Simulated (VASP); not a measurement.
# BeAl4Tl2 (P-6m2) in VASP: single point with PBE

Aim: the single point of BeAl4Tl2 with PBE.

Program: VASP 6.6.1. These are calculated values, not measurements. Logs are shortened: lines on timing, memory, paths and dates and some standing lists are left out, and cuts for length are marked.

### 1 The cell of the first run

It takes space group P-6m2 (No. 187, hexagonal). The conventional cell has a = 4.779 Å, b = 4.779 Å, c = 8.435 Å, α = 90.00°, β = 90.00°, γ = 120.00°. Within 4.0 Å of Be (site symmetry -6m2) lie 12 Al at 3.06 to 3.07 Å. Al (site symmetry 3m) has 4 Al at 2.66 to 2.76 Å and 1 Tl at 2.89 Å and 3 Be at 3.06 Å within 3.5 Å. Within 3.5 Å of Al (site symmetry 3m) lie 4 Al at 2.68 to 2.76 Å and 3 Be at 3.07 Å. Within 3.6 Å of Tl (site symmetry -6m2) lie 3 Tl at 2.76 Å and 2 Al at 2.89 Å. Within 3.6 Å of Tl (site symmetry -6m2) lie 3 Tl at 2.76 Å.

The cell was generated, and may not be a known phase.

### 2 Single point, PBE

The input, INCAR:

```
SYSTEM = BeAl4Tl2
  ALGO = Normal
  EDIFF = 1E-6
  ENCUT = 600
  GGA = PE
  GGA_COMPAT = .FALSE.
  ISIF = 2
  ISMEAR = 0
  LASPH = .TRUE.
  LCHARG = .FALSE.
  LREAL = .FALSE.
  LWAVE = .FALSE.
  NBANDS = 29
  NELM = 120
  PREC = Accurate
  SIGMA = 0.2
```

The input, KPOINTS:

```
k-points
0
G
  4 4 2
  0 0 0
```

The input, POSCAR:

```
BeAl4Tl2
1.0
    4.7791319765      0.0000000030      0.0000000000
   -2.3895659908      4.1388496982      0.0000000000
    0.0000000000      0.0000000000      8.4351183026
Be Al Tl
1 4 2
Direct
    0.3333333333      0.6666666667      0.5000000000
    0.6666666667      0.3333333333      0.3424767169
    0.6666666667      0.3333333333      0.6575232831
    0.0000000000      0.0000000000      0.6588271803
    0.0000000000      0.0000000000      0.3411728197
    0.6666666667      0.3333333333      0.0000000000
    0.3333333333      0.6666666667      0.0000000000
```

Potentials or basis: VASP PAW PBE potentials, release 64 (Be, Al, Tl_d).

On the command line:

```sh
cat potpaw_PBE.64/Be/POTCAR potpaw_PBE.64/Al/POTCAR potpaw_PBE.64/Tl_d/POTCAR > POTCAR
mpirun -np 1 vasp_std > vasp.out
```

OUTCAR:

```text
SYSTEM = BeAl4Tl2
   EDIFF = 1E-6
   ENCUT = 600
   GGA = PE
   ISIF = 2
   ISMEAR = 0
   LASPH = .TRUE.
   LREAL = .FALSE.
   NELM = 120
   PREC = Accurate

 ion  position               nearest neighbor table
   1  0.333  0.667  0.500-
   2  0.667  0.333  0.342-   3 2.66   5 2.76   5 2.76   5 2.76   6 2.89
   3  0.667  0.333  0.658-   2 2.66   4 2.76   4 2.76   4 2.76   6 2.89
   4  0.000  0.000  0.659-   5 2.68   3 2.76   3 2.76   3 2.76
   5  0.000  0.000  0.341-   4 2.68   2 2.76   2 2.76   2 2.76
   6  0.667  0.333  0.000-   7 2.76   7 2.76   7 2.76   2 2.89   3 2.89
   7  0.333  0.667  0.000-   6 2.76   6 2.76   6 2.76

  LATTYP: Found a hexagonal cell.
 ALAT       =     4.7791319765
 C/A-ratio  =     1.7649896140

  Lattice vectors:

 A1 = (   4.7791319765,   0.0000000030,   0.0000000000)
 A2 = (  -2.3895659908,   4.1388496982,   0.0000000000)
 A3 = (   0.0000000000,   0.0000000000,   8.4351183026)

Analysis of symmetry for initial positions (statically):
=====================================================================
 Subroutine PRICEL returns:
 Original cell was already a primitive cell.

 Routine SETGRP: Setting up the symmetry group for a
 hexagonal supercell.

 Subroutine GETGRP returns: Found 12 space group operations
 (whereof 12 operations were pure point group operations)
 out of a pool of 24 trial point group operations.

The static configuration has the point symmetry D_3h.

Analysis of symmetry for dynamics (positions and initial velocities):
=====================================================================
 Subroutine PRICEL returns:
 Original cell was already a primitive cell.

 Routine SETGRP: Setting up the symmetry group for a
 hexagonal supercell.

 Subroutine GETGRP returns: Found 12 space group operations
 (whereof 12 operations were pure point group operations)
 out of a pool of 24 trial point group operations.

The dynamic configuration has the point symmetry D_3h.

 Subroutine INISYM returns: Found 12 space group operations
 (whereof 12 operations are pure point group operations),
 and found     1 'primitive' translations

----------------------------------------------------------------------------------------

                                     Primitive cell

  volume of cell :     166.8476

  direct lattice vectors                    reciprocal lattice vectors
     4.779131977  0.000000003  0.000000000     0.209243018  0.120806513  0.000000000
    -2.389565991  4.138849698  0.000000000    -0.000000000  0.241613026  0.000000000
     0.000000000  0.000000000  8.435118303     0.000000000  0.000000000  0.118551983

  length of vectors
     4.779131977  4.779131976  8.435118303     0.241613026  0.241613026  0.118551983

  position of ions in fractional coordinates (direct lattice)
     0.333333333  0.666666667  0.500000000
     0.666666667  0.333333333  0.342476717
     0.666666667  0.333333333  0.657523283
     0.000000000  0.000000000  0.658827180
     0.000000000  0.000000000  0.341172820
     0.666666667  0.333333333  0.000000000
     0.333333333  0.666666667  0.000000000

  ion indices of the primitive-cell ions
   primitive index   ion index
                 1           1
                 2           2
                 3           3
                 4           4
                 5           5
                 6           6
                 7           7

----------------------------------------------------------------------------------------

 KPOINTS: k-points

Automatic generation of k-mesh.
 Grid dimensions read from file:
 generate k-points for:    4    4    2

 Generating k-lattice:

  Cartesian coordinates                     Fractional coordinates (reciprocal lattice)
     0.052310755  0.030201628  0.000000000     0.250000000  0.000000000  0.000000000
    -0.000000000  0.060403256  0.000000000    -0.000000000  0.250000000  0.000000000
     0.000000000  0.000000000  0.059275991     0.000000000  0.000000000  0.500000000

  Length of vectors
     0.060403256  0.060403256  0.059275991

  Shift w.r.t. Gamma in fractional coordinates (k-lattice)
     0.000000000  0.000000000  0.000000000

 Subroutine IBZKPT returns following result:
 ===========================================

 Found      8 irreducible k-points:

 Following reciprocal coordinates:
            Coordinates               Weight
  0.000000  0.000000  0.000000      1.000000
  0.250000  0.000000  0.000000      6.000000
  0.500000  0.000000  0.000000      3.000000
  0.250000  0.250000  0.000000      6.000000
  0.000000  0.000000  0.500000      1.000000
  0.250000  0.000000  0.500000      6.000000
  0.500000  0.000000  0.500000      3.000000
  0.250000  0.250000  0.500000      6.000000
   k-points           NKPTS =      8   k-points in BZ     NKDIM =      8   number of bands    NBANDS=     29
   number of dos      NEDOS =    301   number of ions     NIONS =      7
   total plane-waves  NPLWV = 112000
   dimension x,y,z NGX =    40 NGY =   40 NGZ =   70
   dimension x,y,z NGXF=    80 NGYF=   80 NGZF=  140
   ions per type =               1   4   2
   NGX,Y,Z   is equivalent  to a cutoff of  13.91, 13.91, 13.80 a.u.
   NGXF,Y,Z  is equivalent  to a cutoff of  27.83, 27.83, 27.59 a.u.
 SYSTEM =  BeAl4Tl2
   PREC   = accura    normal or accurate (medium, high low for compatibility)
   ISTART =      0    job   : 0-new  1-cont  2-samecut
   ICHARG =      2    charge: 1-file 2-atom 10-const
   ISPIN  =      1    spin polarized calculation?
   LNONCOLLINEAR =      F non collinear calculations
   LSORBIT =      F    spin-orbit coupling
   LASPH  =      T    aspherical Exc in radial PAW
   ENCUT  =  600.0 eV  44.10 Ry    6.64 a.u.   9.55  9.55 16.85*2*pi/ulx,y,z
   NELM   =    120;   NELMIN=  2; NELMDL= -5     # of ELM steps
   EDIFF  = 0.1E-05   stopping-criterion for ELM
   LREAL  =      F    real-space projection
   EDIFFG = 0.1E-04   stopping-criterion for IOM
   NSW    =      0    number of steps for IOM
   IBRION =     -1    ionic relax: 0-MD 1-quasi-New 2-CG
   NFREE  =      0    steps in history (QN), initial steepest desc. (CG)
   ISIF   =      2    stress and relaxation
   ISYM   =      2    0-nonsym 1-usesym 2-fastsym
   POTIM  = 0.5000    time-step for ionic-motion
   TEBEG  =    0.0;   TEEND  =   0.0 temperature during run
   PSTRESS=    0.0 pullay stress
   NELECT =      40.0000    total number of electrons
   NUPDOWN=      -1.0000    fix difference up-down
   EMIN   =  10.00;   EMAX   =-10.00  energy-range for DOS
   EFERMI =   0.00;   METHOD = LEGACY
   ISMEAR =     0;   SIGMA  =   0.20  broadening in eV -4-tet -1-fermi 0-gaus
   EFERMI_NEDOS =   21; number of points for ismear=-14 and -15
   IALGO  =     38    algorithm
   IMIX   =      4    mixing-type and parameters
     AMIX     =   0.40;   BMIX     =  1.00
     AMIX_MAG =   1.60;   BMIX_MAG =  1.00
  volume/ion in A,a.u.               =      23.84       160.85
  Fermi-wavevector in a.u.,A,eV,Ry     =   1.017001  1.921854 14.072394  1.034292
  Thomas-Fermi vector in A             =   2.150377
   LORBIT       =      0    0 simple, 1 ext, 2 COOP (PROOUT), +10 PAW based schemes
   GGA     = PE    functional components
   LHFCALC =     F    Hartree Fock is set to
   AEXX    =    0.0000 exact exchange contribution
   IVDW    =     0    specifies the selected vdW correction
   LEPSILON=     F    determine dielectric tensor
   LRPA    =     F    only Hartree local field effects (RPA)
 non-spin polarized calculation
 Gauss-broadening in eV      SIGMA  =   0.20
  energy-cutoff  :      600.00
  volume of cell :      166.85
 maximum number of plane-waves:      5613
 NGX is ok and might be reduce to    40

 number of electron      39.9999998 magnetization

 Free energy of the ion-electron system (eV)
  ---------------------------------------------------
  ext. energy  EPLUGINS =         0.00000000
  ---------------------------------------------------
  free energy    TOTEN  =       -19.07880834 eV

  energy without entropy =      -19.00406667  energy(sigma->0) =      -19.04143750

 E-fermi :   5.1550     XC(G=0):  -9.2062

 val. band max:        5.0300163524   @ k =   0.5000   0.0000   0.0000
 cond. band min:       5.1943423652   @ k =   0.2500   0.2500   0.5000
 fundamental gap:      0.1643260127
 Fermi energy:         5.1550132671

 k-point     1 :       0.0000    0.0000    0.0000
  band No.  band energies     occupation
      1      -7.4211      2.00000
      2      -7.0955      2.00000
      3      -7.0955      2.00000
      4      -6.9964      2.00000
      5      -6.9964      2.00000
      6      -6.5856      2.00000
[... 21 lines left out ...]
     28       8.1258      0.00000
     29       8.4745      0.00000

 k-point     2 :       0.2500    0.0000    0.0000
  band No.  band energies     occupation
      1      -7.4664      2.00000
      2      -7.3504      2.00000
      3      -7.2602      2.00000
      4      -7.0359      2.00000
      5      -6.9489      2.00000
      6      -6.4574      2.00000
[... 21 lines left out ...]
     28       8.8392      0.00000
     29       9.5024      0.00000

 k-point     3 :       0.5000    0.0000    0.0000
  band No.  band energies     occupation
      1      -7.5929      2.00000
      2      -7.4995      2.00000
      3      -7.2464      2.00000
      4      -7.0715      2.00000
      5      -6.8882      2.00000
      6      -6.5035      2.00000
[... 21 lines left out ...]
     28      10.0219      0.00000
     29      10.7085      0.00000

 k-point     4 :       0.2500    0.2500    0.0000
  band No.  band energies     occupation
      1      -7.6715      2.00000
      2      -7.3554      2.00000
      3      -7.2950      2.00000
      4      -7.0994      2.00000
      5      -6.8251      2.00000
      6      -6.5574      2.00000
[... 21 lines left out ...]
     28       9.3510      0.00000
     29       9.5237      0.00000

 k-point     5 :       0.0000    0.0000    0.5000
  band No.  band energies     occupation
      1      -7.4207      2.00000
      2      -7.0955      2.00000
      3      -7.0955      2.00000
      4      -6.9964      2.00000
      5      -6.9964      2.00000
      6      -6.5856      2.00000
[... 21 lines left out ...]
     28       8.6559      0.00000
     29       8.6608      0.00000

 k-point     6 :       0.2500    0.0000    0.5000
  band No.  band energies     occupation
      1      -7.4663      2.00000
      2      -7.3504      2.00000
      3      -7.2599      2.00000
      4      -7.0360      2.00000
      5      -6.9491      2.00000
      6      -6.4559      2.00000
[... 21 lines left out ...]
     28       8.7953      0.00000
     29       9.1876      0.00000

 k-point     7 :       0.5000    0.0000    0.5000
  band No.  band energies     occupation
      1      -7.5929      2.00000
      2      -7.4996      2.00000
      3      -7.2461      2.00000
      4      -7.0716      2.00000
      5      -6.8888      2.00000
      6      -6.5037      2.00000
[... 21 lines left out ...]
     28      10.1553      0.00000
     29      10.7490      0.00000

 k-point     8 :       0.2500    0.2500    0.5000
  band No.  band energies     occupation
      1      -7.6715      2.00000
      2      -7.3553      2.00000
      3      -7.2948      2.00000
      4      -7.0997      2.00000
      5      -6.8252      2.00000
      6      -6.5578      2.00000
[... 21 lines left out ...]
     28      10.3298      0.00000
     29      10.4044      0.00000

------------------------ aborting loop because EDIFF is reached ----------------------------------------

  FORCE on cell =-STRESS in cart. coord.  units (eV):
  Direction    XX          YY          ZZ          XY          YZ          ZX
  --------------------------------------------------------------------------------------
  -------------------------------------------------------------------------------------
  Total       -0.0109509     -0.0109509      0.0537187     -0.0000000      0.0000000      0.0000000
  in kB       -0.1051578     -0.1051578      0.5158416     -0.0000000      0.0000000      0.0000000
  external PRESSURE =       0.1018420 kB  Pullay stress =       0.0000000 kB

 VOLUME and BASIS-vectors are now :
 -----------------------------------------------------------------------------
  energy-cutoff  :      600.00
  volume of cell :      166.85
      direct lattice vectors                 reciprocal lattice vectors
     4.779131977  0.000000003  0.000000000     0.209243018  0.120806513  0.000000000
    -2.389565991  4.138849698  0.000000000    -0.000000000  0.241613026  0.000000000
     0.000000000  0.000000000  8.435118303     0.000000000  0.000000000  0.118551983

 POSITION                                       TOTAL-FORCE (eV/Angst)
 -----------------------------------------------------------------------------------
     -0.00000      2.75923      4.21756        -0.000000      0.000000      0.000000
      2.38957      1.37962      2.88883        -0.000000      0.000000      0.045936
      2.38957      1.37962      5.54629        -0.000000      0.000000     -0.045936
      0.00000      0.00000      5.55729        -0.000000      0.000000     -0.020707
      0.00000      0.00000      2.87783        -0.000000      0.000000      0.020707
      2.38957      1.37962      0.00000         0.000000      0.000000      0.000000
     -0.00000      2.75923      0.00000         0.000000     -0.000000      0.000000
 -----------------------------------------------------------------------------------
    total drift:                               -0.000000      0.000000      0.000000

  FREE ENERGIE OF THE ION-ELECTRON SYSTEM (eV)
  ---------------------------------------------------
  free  energy   TOTEN  =       -19.0788083423 eV

  energy  without entropy=      -19.0040666670  energy(sigma->0) =      -19.04143750
```

It took 48 s on 1 thread of Intel Xeon 8481C, shared host; peak memory 0.33 GiB.

Results:

```
Free energy            : -19.0788 eV
Pressure               : 0.0 GPa
Largest force          : 0.046 eV/Å
Band gap on the k mesh : zero (bands 20 and 21 overlap by 1.01 eV)
```

Forces in eV/Å, atoms in the order of the input:
```
Be   0.000  0.000  0.000
Al   0.000  0.000  0.046
Al   0.000  0.000 -0.046
Al   0.000  0.000 -0.021
Al   0.000  0.000  0.021
Tl   0.000  0.000  0.000
Tl   0.000  0.000  0.000
```

Caveat: the k points lie up to 0.38 Å⁻¹ apart, too coarse for converged energies and pressures of a metal; spin-orbit coupling is left out, which moves the levels of the heavy elements.

The gap in the log of VASP goes by the Fermi energy; the results here count the filled bands.